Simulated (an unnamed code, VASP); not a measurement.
This is a calculation of LiFeN for the unnamed code.

The input input.yaml:

```yaml
crystal:
  lattice:
    - [3.1006003459, 0.0, 0.0]
    - [-1.5503001729, 2.6851986665, 0.0]
    - [0.0, 0.0, 4.145339]
  atoms:
    - { symbol: Fe, position: [0.3333333333, 0.6666666667, 0.5], spin: 3.0 }
    - { symbol: "N", position: [0.0, 0.0, 0.5] }
    - { symbol: Li, position: [0.0, 0.0, 0.0] }
hamiltonian:
  xc: pbe
  pseudopotentials: { kind: paw }
magnetization:
  spin_polarized: true
kpoints:
  mp_grid: { grid: [10, 10, 7] }
scf:
  occupations: { method: fermi_dirac, width: 0.05 }
output:
  forces: true
  stress: true
  eigenvalues: true
```

Potentials or basis: unnamed-code PAW.

The run is started by

```bash
$ dft run input.yaml --threads 2 --pin off --max-ram 5632MiB --backend cpu --events-out ev --progress --plain --runs-dir out
```

Problem. Translate it to VASP 6.6.1. Potentials there: VASP PAW PBE potentials, release 64 (Fe_sv, N, Li_sv).

Solution. As run (the cutoff follows the program's own potentials):

Contents of INCAR:

```
SYSTEM = LiFeN
PREC = Accurate ; ENCUT = 880
EDIFF = 1E-6 ; ISMEAR = -1
SIGMA = 0.05 ; LREAL = .FALSE.
LASPH = .TRUE. ; NELM = 200
ALGO = Normal ; ISIF = 2
LWAVE = .FALSE. ; LCHARG = .FALSE.
ISPIN = 2 ; MAGMOM = 3 0 0
LORBIT = 11 ; LMAXMIX = 4
GGA = PE ; NBANDS = 23
GGA_COMPAT = .FALSE.
```

KPOINTS

```
Automatic mesh
0
G
  10 10 7
  0 0 0
```

Contents of POSCAR:

```
LiFeN
1.0
    3.1006003459      0.0000000000      0.0000000000
   -1.5503001729      2.6851986665      0.0000000000
    0.0000000000      0.0000000000      4.1453390000
Fe N Li
1 1 1
Direct
    0.3333333333      0.6666666667      0.5000000000
    0.0000000000      0.0000000000      0.5000000000
    0.0000000000      0.0000000000      0.0000000000
```

Potentials or basis: VASP PAW PBE potentials, release 64 (Fe_sv, N, Li_sv).

Command:

```console
$ cat potpaw_PBE.64/Fe_sv/POTCAR potpaw_PBE.64/N/POTCAR potpaw_PBE.64/Li_sv/POTCAR > POTCAR
$ mpirun -np 1 vasp_std > vasp.out
```

Both were run:

|  | VASP | unnamed code | unnamed code less VASP |
| --- | --- | --- | --- |
| gap on the k mesh at the Fermi level (eV) | none | none | - |
| pressure (GPa) | -1.5 | -1.1 | +0.32 |
| traceless stress, the component that is largest in VASP (GPa) | 0.68 | 0.54 | -0.145 |
| net moment per atom (μB) | 0.04 | 0.04 | 0.000 |
| size of the moment on the site where the two differ most (μB) | 0.11 | 0.10 | -0.011 |

Site moments also hang on the region over which each program counts them. A gap of «none» marks a metal or a gap that the smearing closes.

How long it took:

- unnamed code: 10 s of wall time on 2 threads of an Arm Neoverse V1, started by `dft run input.yaml --threads 2 --pin off --max-ram 5632MiB --backend cpu --events-out ev --progress --plain --runs-dir out`.

Each run was timed once on a host shared with other jobs, which can slow it. A run may also have computed things that aren't shown. The unnamed code was a development build.
